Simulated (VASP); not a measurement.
# H22SO10 in VASP: a series of runs

The runs below take H22SO10 through single point, with PBE+D3(BJ).

All numbers are computed with VASP 6.6.1; they aren't measurements. Logs are shortened: lines on timing, memory, paths and dates and some standing lists are left out, and cuts for length are marked.

### 1 The cell of the first run

The cell holds a disordered packing, 33 atoms: a = 7.764 Å, b = 7.764 Å, c = 7.764 Å, α = 90.00°, β = 90.00°, γ = 90.00°.

### 2 Single point, PBE+D3(BJ)

Contents of INCAR:

```
SYSTEM = H22SO10
PREC = Accurate
ENCUT = 520
EDIFF = 1E-6
ISMEAR = -1
SIGMA = 0.02
LREAL = Auto
LASPH = .True.
NELM = 120
ALGO = Normal
ISIF = 2
LWAVE = .False.
LCHARG = .True.
GGA = PE
IVDW = 12
LELF = .True.
LVHAR = .True.
NBANDS = 66
GGA_COMPAT = .False.
```

Contents of KPOINTS:

```
regular mesh
0
Gamma
  1 1 1
  0 0 0
```

Contents of POSCAR:

```
H22SO10
1.0
    7.7639360000      0.0000000000      0.0000000000
    0.0000000000      7.7639360000      0.0000000000
    0.0000000000      0.0000000000      7.7639360000
O H S
10 22 1
Direct
    0.5158079613     -0.0194102579      0.9380680109
    0.8920990590      0.8122684164      0.9949334976
    0.9017719878      1.0230377994      0.3931897429
    1.0638418452      0.2028996633      0.6189128813
    0.0981589750      0.2739332215      0.1932009744
    0.8510245319      0.4626648133     -0.0099047700
    0.3459843049      0.6382072186      0.4109384724
    0.4260725488      0.2345202227      0.5633354010
    0.1581800777      1.0192510603      0.9750981976
    0.5459601934      0.9491062265      0.3262778055
    0.4711914163     -0.1267913594      0.8820654884
    0.6318444665     -0.0268420554      0.9201518405
    0.8485515594      0.8374231833      0.8809706829
    0.8602595385      0.6762678106      1.0115101412
    0.9500207111      0.9711955379      0.2902136236
    0.7898442233      0.9916233210      0.3770381415
    1.0105183762      0.3036475314      0.5825910981
    1.0641123265      0.1087979087      0.5181650132
    0.1334374730      0.2286984334      0.0872109198
    0.0001159206      0.2002592499      0.2355506279
    0.9388665749      0.3964355193      0.0728496474
    0.8893427251      0.4010465826     -0.1148257791
    0.4102171888      0.6224806593      0.3064425055
    0.3302448655      0.5265756956      0.4341097093
    0.3004790354      0.2374697576      0.5869059199
    0.4524380417      0.1722451087      0.6737046776
    0.2812877386      0.9926666062      0.9532664875
    0.1122111259      0.8994922163      0.9587018749
    0.4873945380      1.0606475891      0.3448894993
    0.4884378233      0.9341267110      0.2046771122
    0.6104249185      0.6355796854      0.5907828194
    0.6773110958      0.4211523640      0.6531996142
    0.6109787613      0.5538814333      0.7532777189
```

Potentials or basis: VASP PAW PBE potentials, release 64 (O, H, S).

Run with:

```
$ cat potpaw_PBE.64/O/POTCAR potpaw_PBE.64/H/POTCAR potpaw_PBE.64/S/POTCAR > POTCAR
$ mpirun -np 1 vasp_gam > vasp.out
```

OUTCAR:

```text
SYSTEM = H22SO10
   PREC = Accurate
   ENCUT = 520
   EDIFF = 1E-6
   ISMEAR = -1
   LREAL = Auto
   LASPH = .True.
   NELM = 120
   ISIF = 2
   GGA = PE
   IVDW = 12
 IVDW          = 12

 ion  position               nearest neighbor table
   1  0.516  0.981  0.938-  12 0.91  11 1.00
   2  0.892  0.812  0.995-  13 0.97  14 1.09
   3  0.902  0.023  0.393-  16 0.91  15 0.97
   4  0.064  0.203  0.619-  17 0.93  18 1.07
   5  0.098  0.274  0.193-  19 0.94  20 1.01
   6  0.851  0.463  0.990-  22 0.99  21 1.07
   7  0.346  0.638  0.411-  24 0.89  23 0.96
   8  0.426  0.235  0.563-  25 0.99  26 1.00
   9  0.158  0.019  0.975-  27 0.99  28 1.00
  10  0.546  0.949  0.326-  29 0.99  30 1.05
  11  0.471  0.873  0.882-   1 1.00
  12  0.632  0.973  0.920-   1 0.91
  13  0.849  0.837  0.881-   2 0.97
  14  0.860  0.676  0.012-   2 1.09
  15  0.950  0.971  0.290-   3 0.97
  16  0.790  0.992  0.377-   3 0.91
[... 14 lines left out ...]
  31  0.610  0.636  0.591-  33 1.41
  32  0.677  0.421  0.653-  33 1.39
  33  0.611  0.554  0.753-  32 1.39  31 1.41

  LATTYP: Found a simple cubic cell.
 ALAT       =     7.7639360000

  Lattice vectors:

 A1 = (   7.7639360000,   0.0000000000,   0.0000000000)
 A2 = (   0.0000000000,   7.7639360000,   0.0000000000)
 A3 = (   0.0000000000,   0.0000000000,   7.7639360000)

Analysis of symmetry for initial positions (statically):
=====================================================================
 Subroutine PRICEL returns:
 Original cell was already a primitive cell.

 Routine SETGRP: Setting up the symmetry group for a
 simple cubic supercell.

 Subroutine GETGRP returns: Found  1 space group operations
 (whereof  1 operations were pure point group operations)
 out of a pool of 48 trial point group operations.

The static configuration has the point symmetry C_1 .

Analysis of symmetry for dynamics (positions and initial velocities):
=====================================================================
 Subroutine PRICEL returns:
 Original cell was already a primitive cell.

 Routine SETGRP: Setting up the symmetry group for a
 simple cubic supercell.

 Subroutine GETGRP returns: Found  1 space group operations
 (whereof  1 operations were pure point group operations)
 out of a pool of 48 trial point group operations.

The dynamic configuration has the point symmetry C_1 .

 Subroutine INISYM returns: Found  1 space group operations
 (whereof  1 operations are pure point group operations),
 and found     1 'primitive' translations

----------------------------------------------------------------------------------------

                                     Primitive cell

  volume of cell :     468.0000

  direct lattice vectors                    reciprocal lattice vectors
     7.763936000  0.000000000  0.000000000     0.128800650  0.000000000  0.000000000
     0.000000000  7.763936000  0.000000000     0.000000000  0.128800650  0.000000000
     0.000000000  0.000000000  7.763936000     0.000000000  0.000000000  0.128800650

  length of vectors
     7.763936000  7.763936000  7.763936000     0.128800650  0.128800650  0.128800650

  position of ions in fractional coordinates (direct lattice)
     0.515807961  0.980589742  0.938068011
     0.892099059  0.812268416  0.994933498
     0.901771988  0.023037799  0.393189743
     0.063841845  0.202899663  0.618912881
     0.098158975  0.273933222  0.193200974
     0.851024532  0.462664813  0.990095230
[... 25 lines left out ...]
     0.677311096  0.421152364  0.653199614
     0.610978761  0.553881433  0.753277719

  ion indices of the primitive-cell ions
   primitive index   ion index
                 1           1
                 2           2
                 3           3
                 4           4
                 5           5
                 6           6
[... 25 lines left out ...]
                32          32
                33          33

----------------------------------------------------------------------------------------

 KPOINTS: regular mesh

Automatic generation of k-mesh.
 Grid dimensions read from file:
 generate k-points for:    1    1    1

 Generating k-lattice:

  Cartesian coordinates                     Fractional coordinates (reciprocal lattice)
     0.128800650  0.000000000  0.000000000     1.000000000  0.000000000  0.000000000
     0.000000000  0.128800650  0.000000000     0.000000000  1.000000000  0.000000000
     0.000000000  0.000000000  0.128800650     0.000000000  0.000000000  1.000000000

  Length of vectors
     0.128800650  0.128800650  0.128800650

  Shift w.r.t. Gamma in fractional coordinates (k-lattice)
     0.000000000  0.000000000  0.000000000

 Subroutine IBZKPT returns following result:
 ===========================================

 Found      1 irreducible k-points:

 Following reciprocal coordinates:
            Coordinates               Weight
  0.000000  0.000000  0.000000      1.000000
   k-points           NKPTS =      1   k-points in BZ     NKDIM =      1   number of bands    NBANDS=     66
   number of dos      NEDOS =    301   number of ions     NIONS =     33
   total plane-waves  NPLWV = 216000
   dimension x,y,z NGX =    60 NGY =   60 NGZ =   60
   dimension x,y,z NGXF=   120 NGYF=  120 NGZF=  120
   ions per type =              10  22   1
   NGX,Y,Z   is equivalent  to a cutoff of  12.85, 12.85, 12.85 a.u.
   NGXF,Y,Z  is equivalent  to a cutoff of  25.70, 25.70, 25.70 a.u.
 SYSTEM =  H22SO10
   PREC   = accura    normal or accurate (medium, high low for compatibility)
   ISTART =      0    job   : 0-new  1-cont  2-samecut
   ICHARG =      2    charge: 1-file 2-atom 10-const
   ISPIN  =      1    spin polarized calculation?
   LNONCOLLINEAR =      F non collinear calculations
   LSORBIT =      F    spin-orbit coupling
   LASPH  =      T    aspherical Exc in radial PAW
   ENCUT  =  520.0 eV  38.22 Ry    6.18 a.u.  14.44 14.44 14.44*2*pi/ulx,y,z
   NELM   =    120;   NELMIN=  2; NELMDL= -5     # of ELM steps
   EDIFF  = 0.1E-05   stopping-criterion for ELM
   LREAL  =      T    real-space projection
   EDIFFG = 0.1E-04   stopping-criterion for IOM
   NSW    =      0    number of steps for IOM
   IBRION =     -1    ionic relax: 0-MD 1-quasi-New 2-CG
   NFREE  =      0    steps in history (QN), initial steepest desc. (CG)
   ISIF   =      2    stress and relaxation
   ISYM   =      2    0-nonsym 1-usesym 2-fastsym
   POTIM  = 0.5000    time-step for ionic-motion
   TEBEG  =    0.0;   TEEND  =   0.0 temperature during run
   PSTRESS=    0.0 pullay stress
   NELECT =      88.0000    total number of electrons
   NUPDOWN=      -1.0000    fix difference up-down
   EMIN   =  10.00;   EMAX   =-10.00  energy-range for DOS
   EFERMI =   0.00;   METHOD = LEGACY
   ISMEAR =    -1;   SIGMA  =   0.02  broadening in eV -4-tet -1-fermi 0-gaus
   EFERMI_NEDOS =   21; number of points for ismear=-14 and -15
   IALGO  =     38    algorithm
   IMIX   =      4    mixing-type and parameters
     AMIX     =   0.40;   BMIX     =  1.00
     AMIX_MAG =   1.60;   BMIX_MAG =  1.00
  volume/ion in A,a.u.               =      14.18        95.70
  Fermi-wavevector in a.u.,A,eV,Ry     =   0.937894  1.772363 11.968300  0.879645
  Thomas-Fermi vector in A             =   2.065051
   LORBIT       =      0    0 simple, 1 ext, 2 COOP (PROOUT), +10 PAW based schemes
   GGA     = PE    functional components
   LHFCALC =     F    Hartree Fock is set to
   AEXX    =    0.0000 exact exchange contribution
   IVDW    =    12    specifies the selected vdW correction
   LEPSILON=     F    determine dielectric tensor
   LRPA    =     F    only Hartree local field effects (RPA)
 non-spin polarized calculation
  energy-cutoff  :      520.00
  volume of cell :      468.00
 maximum number of plane-waves:      6279
 NGX is ok and might be reduce to    60
   NGX = 29   NGY = 29   NGZ = 29

 number of electron      87.9999999 magnetization

 Free energy of the ion-electron system (eV)
  ---------------------------------------------------
  ext. energy  EPLUGINS =         0.00000000
  ---------------------------------------------------
  free energy    TOTEN  =      -153.76101443 eV

  energy without entropy =     -153.76101443  energy(sigma->0) =     -153.76101443

 E-fermi :  -2.8213     XC(G=0):  -5.7118

 val. band max:       -3.3099465811   @ k =   0.0000   0.0000   0.0000
 cond. band min:      -0.0789518544   @ k =   0.0000   0.0000   0.0000
 fundamental gap:      3.2309947267
 Fermi energy:        -2.8212519808

 k-point     1 :       0.0000    0.0000    0.0000
  band No.  band energies     occupation
      1     -24.3035      2.00000
      2     -23.7621      2.00000
      3     -23.0521      2.00000
      4     -22.9853      2.00000
      5     -22.6008      2.00000
      6     -22.4607      2.00000
[... 48 lines left out ...]
     55       4.4393      0.00000
     56       4.5694      0.00000
 [bands above 56 left out]

------------------------ aborting loop because EDIFF is reached ----------------------------------------

 Edisp (eV)   -0.90570

 E8    (eV) :    -0.1966

  FORCE on cell =-STRESS in cart. coord.  units (eV):
  Direction    XX          YY          ZZ          XY          YZ          ZX
  --------------------------------------------------------------------------------------
  -------------------------------------------------------------------------------------
  Total       6.67982    -0.31827    -2.99088     1.59190    -1.27749     0.37411
  in kB      22.86807    -1.08959   -10.23913     5.44981    -4.37342     1.28076
  external pressure =        3.85 kB  Pullay stress =        0.00 kB

 VOLUME and BASIS-vectors are now :
 -----------------------------------------------------------------------------
  energy-cutoff  :      520.00
  volume of cell :      468.00
      direct lattice vectors                 reciprocal lattice vectors
     7.763936000  0.000000000  0.000000000     0.128800650  0.000000000  0.000000000
     0.000000000  7.763936000  0.000000000     0.000000000  0.128800650  0.000000000
     0.000000000  0.000000000  7.763936000     0.000000000  0.000000000  0.128800650

 POSITION                                       TOTAL-FORCE (eV/Angst)
 -----------------------------------------------------------------------------------
      4.00470      7.61324      7.28310        -4.116418     -1.046811     -0.308109
      6.92620      6.30640      7.72460        -0.702816     -2.463184      0.822812
      7.00130      0.17886      3.05270         3.923598      0.666411     -0.523098
      0.49566      1.57530      4.80520         2.072176     -3.635549     -0.319443
      0.76210      2.12680      1.50000        -2.013978      1.314715      2.393926
      6.60730      3.59210      7.68704         2.298756     -2.202127      1.318426
[... 25 lines left out ...]
      5.25860      3.26980      5.07140        -0.378175      0.303230      0.927171
      4.74360      4.30030      5.84840         0.466771      0.299565     -2.481334
 -----------------------------------------------------------------------------------
    total drift:                                0.006352      0.007386      0.015939

  FREE ENERGIE OF THE ION-ELECTRON SYSTEM (eV)
  ---------------------------------------------------
  free  energy   TOTEN  =      -154.6667159896 eV

  energy  without entropy=     -154.6667159896  energy(sigma->0) =     -154.66671599
```

Run time: 1.8 min. Hardware: 1 thread of Intel Xeon (Emerald Rapids), shared host; peak memory 0.44 GiB.

Results:

```
Free energy                : -154.6667 eV
Pressure                   : 0.4 GPa
Largest force              : 5.669 eV/Å
Band gap on the k mesh     : 3.23 eV
Dispersion energy per atom : -0.027 eV
```

Forces in eV/Å, atoms in the order of the input:
```
O   -4.116 -1.047 -0.308
O   -0.703 -2.463  0.823
O    3.924  0.666 -0.523
O    2.072 -3.636 -0.319
O   -2.014  1.315  2.394
O    2.299 -2.202  1.318
O    0.582  4.411 -1.043
O   -0.280 -1.013  1.431
O    1.311 -1.808 -0.634
O   -1.662  0.595 -2.825
H    0.569  0.823  0.374
H    3.791 -0.092 -0.193
H    0.064 -0.220 -0.419
H    0.794  2.273 -0.736
H    0.553 -0.436 -0.282
H   -4.704 -0.901 -0.124
H   -1.101  1.751 -1.357
H   -0.895  2.446  2.195
H    0.649 -1.564 -1.845
H    1.085  0.520 -0.347
H   -1.230  1.319 -0.526
H   -0.508  0.765  0.109
H    0.472  0.688 -0.751
H   -1.146 -5.250  1.806
H   -0.369  0.267 -0.539
H    0.442  0.516 -1.046
H   -0.658  1.107  0.296
H   -0.795  1.045  0.423
H    0.385 -0.084  1.060
H    1.632 -0.271  1.968
H   -0.531 -0.124  1.174
H   -0.378  0.303  0.927
S    0.467  0.300 -2.481
```

Caveat: the k points lie up to 0.81 Å⁻¹ apart.

### 3 Single point, PBE+D3(BJ)

This run uses another cell than the first one, of 6.10 Å³/atom.

Contents of INCAR:

```
SYSTEM = H22SO10
PREC = Accurate
ENCUT = 520
EDIFF = 1E-6
ISMEAR = -1
SIGMA = 0.02
LREAL = Auto
LASPH = .TRUE.
NELM = 120
ALGO = Normal
ISIF = 2
LWAVE = .FALSE.
LCHARG = .TRUE.
GGA = PE
IVDW = 12
LELF = .TRUE.
LVHAR = .TRUE.
NBANDS = 66
GGA_COMPAT = .FALSE.
```

Contents of KPOINTS:

```
regular mesh
0
G
  1 1 1
  0 0 0
```

Contents of POSCAR:

```
H22SO10
1.0
    5.8621830000      0.0000000000      0.0000000000
    0.0000000000      5.8621830000      0.0000000000
    0.0000000000      0.0000000000      5.8621830000
O H S
10 22 1
Direct
    0.6296801038      0.1748154229      0.8193022975
    0.8768405899      0.8152935519      1.1321209181
    0.8888327096      0.9090981977      0.5291202953
    1.0043528153      0.2428617462      0.7368415486
    0.2615749116      0.2759381616      0.1101637393
    0.8300832642      0.3702375037      0.1068714504
    0.1065302806      0.6212361504      0.3719604113
    0.3634311655      0.2142887726      0.5460593775
    0.1817241120      0.8120183215      0.8398407215
    0.4908410399      0.9346006428      0.2482181126
    0.6540396299      0.0141414896      0.8546474922
    0.5136653018      0.1882063388      0.7025369218
    0.8093571968      0.6580483755      1.1687966752
    0.7499424702      0.8744012256      1.0691409668
    0.8575133188      0.7931175127      0.6336717909
    0.8607032568      0.8368896024      0.3628682353
    1.0697721310      0.1059673504      0.8445829821
    0.9532114572      0.1027262370      0.6136280631
    0.2943613326      0.1078779015      0.0827848602
    0.1676849733      0.2813457035      0.2409853121
    0.9745175134      0.3751674078      0.0267647735
    0.6904424512      0.3207508193     -0.0036164002
    0.1414660716      0.7428973132      0.2801345506
   -0.0403433329      0.6008341944      0.3986228338
    0.4529882469      0.3102086714      0.4411837706
    0.1645120939      0.2388018252      0.6259784111
    0.2543079941      0.7099403072      0.7273570272
    0.1800523798      0.7453707945      0.9953288732
    0.4338997947      0.9709522886      0.4036892059
    0.5430400245      1.0929375627      0.2073630250
    0.5501704740      0.6699722612      0.8924491098
    0.3529913686      0.4812029921      0.6582530774
    0.5657278185      0.6176709257      0.6748509898
```

Potentials or basis: VASP PAW PBE potentials, release 64 (O, H, S).

Run with:

```
$ cat potpaw_PBE.64/O/POTCAR potpaw_PBE.64/H/POTCAR potpaw_PBE.64/S/POTCAR > POTCAR
$ mpirun -np 1 vasp_gam > vasp.out
```

It took 51 s on 1 thread of Intel Xeon 8481C, shared host; peak memory 0.31 GiB.

It converged, with:

| Item | Value |
| --- | --- |
| Free energy | -147.9922 eV |
| Pressure | 20.4 GPa |
| Largest force | 8.662 eV/Å |
| Band gap on the k mesh | 3.63 eV |
| Dispersion energy per atom | -0.067 eV |

Forces in eV/Å, atoms in the order of the input:
```
O    1.393 -2.122  3.900
O    1.835 -2.693  0.993
O   -0.461  2.111 -2.165
O    3.051 -3.404 -0.941
O    1.214 -1.163 -1.925
O   -2.584  1.188  1.512
O    7.479 -4.101  1.512
O   -0.648 -0.048 -2.082
O   -0.683  0.615  1.546
O   -0.179  0.580 -0.389
H   -0.326  0.800 -0.545
H   -1.730 -0.276 -1.226
H    0.822 -0.539 -1.404
H   -3.461  2.388 -1.462
H    0.268 -0.999  1.554
H   -0.030  2.787  1.258
H   -0.904  2.224 -1.319
H   -1.184  0.419  0.530
H   -0.341  1.487  0.330
H   -0.713  0.120  1.319
H   -0.351 -0.076 -0.474
H    2.315  0.001  0.256
H    0.408  2.180 -1.021
H   -4.813 -1.205  0.850
H   -0.928 -0.366  0.007
H   -0.055  0.930  0.725
H   -0.298  0.604  0.346
H    0.089 -0.020 -1.593
H   -0.022 -0.091  0.000
H   -0.093 -1.153  0.139
H   -0.062 -0.063  0.735
H    2.086  0.687  0.355
S   -1.092 -0.804 -1.319
```

Stress tensor (GPa, compression positive):
```
26.11 -5.53  2.21
-5.53 13.25  0.59
 2.21  0.59 21.86
```

Levels at points of the mesh, in eV from the valence-band top:
```
           k point  band 41  band 42  band 43  band 44  band 45  band 46  band 47  band 48
(0.00, 0.00, 0.00)    -1.01    -0.70    -0.68     0.00     3.63     4.11     6.09     6.67
```

Caveat: the k points lie up to 1.07 Å⁻¹ apart; the atoms stand as in a frame of molecular dynamics.
